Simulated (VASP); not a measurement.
# Cd (Fd-3m) in VASP: single point with PBE

Aim: the single point of Cd with PBE.

Everything below comes from runs of VASP 6.6.1. Logs are shortened: lines on timing, memory, paths and dates and some standing lists are left out, and cuts for length are marked.

## (1) The cell of the first run

It takes space group Fd-3m (No. 227, cubic). Conventional cell: a = 6.735 Å, b = 6.735 Å, c = 6.735 Å, α = 90.00°, β = 90.00°, γ = 90.00°. Within 3.8 Å of Cd (site symmetry -43m) lie 4 Cd at 2.92 Å.

This isn't the form of Cd at room conditions, which is hcp.

## (2) Single point, PBE, collinear spin

File INCAR:

```
SYSTEM = Cd
PREC = Accurate
ENCUT = 520
EDIFF = 1E-6
ISMEAR = -1
SIGMA = 0.08
LREAL = .False.
LASPH = .True.
NELM = 150
ALGO = Normal
ISIF = 2
LWAVE = .False.
LCHARG = .False.
ISPIN = 2
MAGMOM = -4 -4
LORBIT = 11
GGA = PE
NBANDS = 23
```

File KPOINTS:

```
Automatic mesh
0
Gamma
  9 9 9
  0 0 0
```

File POSCAR:

```
Cd
1.0
    0.0000000000      3.3676045377      3.3676045377
    3.3676045377      0.0000000000      3.3676045377
    3.3676045377      3.3676045377      0.0000000000
Cd
2
Direct
    0.0000000000      0.0000000000      0.0000000000
    0.2500000000      0.2500000000      0.2500000000
```

Potentials or basis: VASP PAW PBE potentials, release 64 (Cd).

On the command line:

```sh
$ cat potpaw_PBE.64/Cd/POTCAR > POTCAR
$ mpirun -np 1 vasp_std > vasp.out
```

OUTCAR:

```text
SYSTEM = Cd
   PREC = Accurate
   ENCUT = 520
   EDIFF = 1E-6
   ISMEAR = -1
   LREAL = .False.
   LASPH = .True.
   NELM = 150
   ISIF = 2
   ISPIN = 2
   LORBIT = 11
   GGA = PE

 ion  position               nearest neighbor table
   1  0.000  0.000  0.000-   2 2.92   2 2.92   2 2.92   2 2.92
   2  0.250  0.250  0.250-   1 2.92   1 2.92   1 2.92   1 2.92

  LATTYP: Found a face centered cubic cell.
 ALAT       =     6.7352090754

  Lattice vectors:

 A1 = (   0.0000000000,   3.3676045377,   3.3676045377)
 A2 = (   3.3676045377,   0.0000000000,   3.3676045377)
 A3 = (   3.3676045377,   3.3676045377,   0.0000000000)

Analysis of symmetry for initial positions (statically):
=====================================================================
 Subroutine PRICEL returns:
 Original cell was already a primitive cell.

 Routine SETGRP: Setting up the symmetry group for a
 face centered cubic supercell.

 Subroutine GETGRP returns: Found 48 space group operations
 (whereof 24 operations were pure point group operations)
 out of a pool of 48 trial point group operations.

The static configuration has the point symmetry T_d .
 The point group associated with its full space group is O_h .

Analysis of symmetry for dynamics (positions and initial velocities):
=====================================================================
 Subroutine PRICEL returns:
 Original cell was already a primitive cell.

 Routine SETGRP: Setting up the symmetry group for a
 face centered cubic supercell.

 Subroutine GETGRP returns: Found 48 space group operations
 (whereof 24 operations were pure point group operations)
 out of a pool of 48 trial point group operations.

The dynamic configuration has the point symmetry T_d .
 The point group associated with its full space group is O_h .

Analysis of structural, dynamic, and magnetic symmetry:
=====================================================================
 Subroutine PRICEL returns:
 Original cell was already a primitive cell.

 Routine SETGRP: Setting up the symmetry group for a
 face centered cubic supercell.

 Subroutine GETGRP returns: Found 48 space group operations
 (whereof 24 operations were pure point group operations)
 out of a pool of 48 trial point group operations.

The overall configuration has the point symmetry T_d .
 The point group associated with its full space group is O_h .

 Subroutine INISYM returns: Found 48 space group operations
 (whereof 24 operations are pure point group operations),
 and found     1 'primitive' translations

----------------------------------------------------------------------------------------

                                     Primitive cell

  volume of cell :      76.3824

  direct lattice vectors                    reciprocal lattice vectors
     0.000000000  3.367604538  3.367604538    -0.148473490  0.148473490  0.148473490
     3.367604538  0.000000000  3.367604538     0.148473490 -0.148473490  0.148473490
     3.367604538  3.367604538  0.000000000     0.148473490  0.148473490 -0.148473490

  length of vectors
     4.762512010  4.762512010  4.762512010     0.257163629  0.257163629  0.257163629

  position of ions in fractional coordinates (direct lattice)
     0.000000000  0.000000000  0.000000000
     0.250000000  0.250000000  0.250000000

  ion indices of the primitive-cell ions
   primitive index   ion index
                 1           1
                 2           2

----------------------------------------------------------------------------------------

 KPOINTS: Automatic mesh

Automatic generation of k-mesh.
 Grid dimensions read from file:
 generate k-points for:    9    9    9

 Generating k-lattice:

  Cartesian coordinates                     Fractional coordinates (reciprocal lattice)
    -0.016497054  0.016497054  0.016497054     0.111111111  0.000000000  0.000000000
     0.016497054 -0.016497054  0.016497054     0.000000000  0.111111111  0.000000000
     0.016497054  0.016497054 -0.016497054     0.000000000  0.000000000  0.111111111

  Length of vectors
     0.028573737  0.028573737  0.028573737

  Shift w.r.t. Gamma in fractional coordinates (k-lattice)
     0.000000000  0.000000000  0.000000000

 Subroutine IBZKPT returns following result:
 ===========================================

 Found     35 irreducible k-points:

 Following reciprocal coordinates:
            Coordinates               Weight
  0.000000  0.000000  0.000000      1.000000
  0.111111  0.000000  0.000000      8.000000
  0.222222  0.000000  0.000000      8.000000
  0.333333  0.000000  0.000000      8.000000
  0.444444  0.000000  0.000000      8.000000
  0.111111  0.111111  0.000000      6.000000
[... 16 lines left out ...]
 -0.333333  0.333333  0.000000     12.000000
  0.444444  0.444444  0.000000      6.000000
 [... further k-points ...]
   k-points           NKPTS =     35   k-points in BZ     NKDIM =     35   number of bands    NBANDS=     23
   number of dos      NEDOS =    301   number of ions     NIONS =      2
   total plane-waves  NPLWV =  46656
   dimension x,y,z NGX =    36 NGY =   36 NGZ =   36
   dimension x,y,z NGXF=    72 NGYF=   72 NGZF=   72
   ions per type =               2
   NGX,Y,Z   is equivalent  to a cutoff of  12.57, 12.57, 12.57 a.u.
   NGXF,Y,Z  is equivalent  to a cutoff of  25.13, 25.13, 25.13 a.u.
 SYSTEM =  Cd
   PREC   = accura    normal or accurate (medium, high low for compatibility)
   ISTART =      0    job   : 0-new  1-cont  2-samecut
   ICHARG =      2    charge: 1-file 2-atom 10-const
   ISPIN  =      2    spin polarized calculation?
   LNONCOLLINEAR =      F non collinear calculations
   LSORBIT =      F    spin-orbit coupling
   LASPH  =      T    aspherical Exc in radial PAW
   ENCUT  =  520.0 eV  38.22 Ry    6.18 a.u.   8.86  8.86  8.86*2*pi/ulx,y,z
   NELM   =    150;   NELMIN=  2; NELMDL= -5     # of ELM steps
   EDIFF  = 0.1E-05   stopping-criterion for ELM
   LREAL  =      F    real-space projection
   EDIFFG = 0.1E-04   stopping-criterion for IOM
   NSW    =      0    number of steps for IOM
   IBRION =     -1    ionic relax: 0-MD 1-quasi-New 2-CG
   NFREE  =      0    steps in history (QN), initial steepest desc. (CG)
   ISIF   =      2    stress and relaxation
   ISYM   =      2    0-nonsym 1-usesym 2-fastsym
   POTIM  = 0.5000    time-step for ionic-motion
   TEBEG  =    0.0;   TEEND  =   0.0 temperature during run
   PSTRESS=    0.0 pullay stress
   NELECT =      24.0000    total number of electrons
   NUPDOWN=      -1.0000    fix difference up-down
   EMIN   =  10.00;   EMAX   =-10.00  energy-range for DOS
   EFERMI =   0.00;   METHOD = LEGACY
   ISMEAR =    -1;   SIGMA  =   0.08  broadening in eV -4-tet -1-fermi 0-gaus
   EFERMI_NEDOS =   21; number of points for ismear=-14 and -15
   IALGO  =     38    algorithm
   IMIX   =      4    mixing-type and parameters
     AMIX     =   0.40;   BMIX     =  1.00
     AMIX_MAG =   1.60;   BMIX_MAG =  1.00
  volume/ion in A,a.u.               =      38.19       257.73
  Fermi-wavevector in a.u.,A,eV,Ry     =   1.112963  2.103196 16.853363  1.238687
  Thomas-Fermi vector in A             =   2.249543
   LORBIT       =     11    0 simple, 1 ext, 2 COOP (PROOUT), +10 PAW based schemes
   GGA     = PE    functional components
   LHFCALC =     F    Hartree Fock is set to
   AEXX    =    0.0000 exact exchange contribution
   IVDW    =     0    specifies the selected vdW correction
   LEPSILON=     F    determine dielectric tensor
   LRPA    =     F    only Hartree local field effects (RPA)
 spin polarized calculation
  energy-cutoff  :      520.00
  volume of cell :       76.38
 maximum number of plane-waves:      2085
   NGX = 17   NGY = 17   NGZ = 17

 number of electron      23.9999986 magnetization      -0.0038675

 number of electron      23.9999986 magnetization       0.0003192

 Free energy of the ion-electron system (eV)
  ---------------------------------------------------
  ext. energy  EPLUGINS =         0.00000000
  ---------------------------------------------------
  free energy    TOTEN  =        -0.85086677 eV

  energy without entropy =       -0.82223770  energy(sigma->0) =       -0.83655224

 E-fermi :   0.0275     XC(G=0):  -8.0148

 val. band max:       -0.0230509913   @ k =  -0.4444   0.3333   0.0000
 cond. band min:       0.0450300685   @ k =  -0.2222   0.3333   0.1111
 fundamental gap:      0.0680810598
 Fermi energy:         0.0274602710

 spin component 1

 k-point     1 :       0.0000    0.0000    0.0000
  band No.  band energies     occupation
      1      -9.0641      1.00000
      2      -9.0641      1.00000
      3      -9.0641      1.00000
      4      -9.0133      1.00000
      5      -9.0133      1.00000
      6      -8.4090      1.00000
[... 15 lines left out ...]
     22       9.6559      0.00000
     23      10.6206      0.00000
[... 575 lines left out ...]
      1      -9.1324      1.00000
      2      -9.1324      1.00000
      3      -9.0571      1.00000
      4      -8.9479      1.00000
      5      -8.7013      1.00000
      6      -8.5731      1.00000
[... 15 lines left out ...]
     22      13.1358      0.00000
     23      13.1358      0.00000

 [... further k-points ...]

 spin component 2

 k-point     1 :       0.0000    0.0000    0.0000
  band No.  band energies     occupation
      1      -9.0640      1.00000
      2      -9.0640      1.00000
      3      -9.0640      1.00000
      4      -9.0132      1.00000
      5      -9.0132      1.00000
      6      -8.4089      1.00000
[... 15 lines left out ...]
     22       9.6562      0.00000
     23      10.6208      0.00000
[... 575 lines left out ...]
      1      -9.1323      1.00000
      2      -9.1323      1.00000
      3      -9.0571      1.00000
      4      -8.9478      1.00000
      5      -8.7013      1.00000
      6      -8.5730      1.00000
[... 15 lines left out ...]
     22      13.1362      0.00000
     23      13.1362      0.00000

 [... further k-points ...]
[... 5 lines left out ...]
  --------------------------------------------------------------------------------------
  -------------------------------------------------------------------------------------
  Total       -0.0946634     -0.0946634     -0.0946634      0.0000000      0.0000000     -0.0000000
  in kB       -1.9856353     -1.9856353     -1.9856353      0.0000000      0.0000000     -0.0000000
  external PRESSURE =      -1.9856353 kB  Pullay stress =       0.0000000 kB

 VOLUME and BASIS-vectors are now :
 -----------------------------------------------------------------------------
  energy-cutoff  :      520.00
  volume of cell :       76.38
      direct lattice vectors                 reciprocal lattice vectors
     0.000000000  3.367604538  3.367604538    -0.148473490  0.148473490  0.148473490
     3.367604538  0.000000000  3.367604538     0.148473490 -0.148473490  0.148473490
     3.367604538  3.367604538  0.000000000     0.148473490  0.148473490 -0.148473490

 POSITION                                       TOTAL-FORCE (eV/Angst)
 -----------------------------------------------------------------------------------
      0.00000      0.00000      0.00000        -0.000000     -0.000000     -0.000000
      1.68380      1.68380      1.68380         0.000000      0.000000      0.000000
 -----------------------------------------------------------------------------------
    total drift:                                0.000000      0.000000      0.000000

  FREE ENERGIE OF THE ION-ELECTRON SYSTEM (eV)
  ---------------------------------------------------
  free  energy   TOTEN  =        -0.8508667745 eV

  energy  without entropy=       -0.8222377031  energy(sigma->0) =       -0.83655224

 total charge

# of ion       s       p       d       tot
------------------------------------------
    1        0.638   0.173   9.493  10.303
    2        0.638   0.173   9.493  10.303
--------------------------------------------------
tot          1.276   0.346  18.985  20.606

 magnetization (x)

# of ion       s       p       d       tot
------------------------------------------
    1       -0.000   0.000  -0.000   0.000
    2       -0.000   0.000  -0.000   0.000
--------------------------------------------------
tot         -0.000   0.000  -0.000   0.000
```

Wall time 1.8 min (1 thread of Intel Xeon Platinum 8259CL at 2.50GHz (Skylake/Cascade Lake), shared host); peak memory 0.28 GiB.

What came out:

```
Free energy                                           : -0.8509 eV
Pressure                                              : -0.2 GPa
Band gap on the k mesh                                : zero (filled and empty bands overlap)
Net moment                                            : 0.00 μB per cell
Valence electrons inside the program's atomic spheres : Cd 10.30
```

Levels at points of the mesh, in eV from the Fermi level:
Spin up:
```csv
k point,band 9,band 10,band 11,band 12,band 13,band 14,band 15,band 16
"(0.00, 0.00, 0.00)",-8.30,-8.30,-6.21,4.15,4.15,4.15,4.58,5.37
```
Spin down:
```tsv
k point	band 9	band 10	band 11	band 12	band 13	band 14	band 15	band 16
(0.00, 0.00, 0.00)	-8.30	-8.30	-6.21	4.15	4.15	4.15	4.58	5.37
```
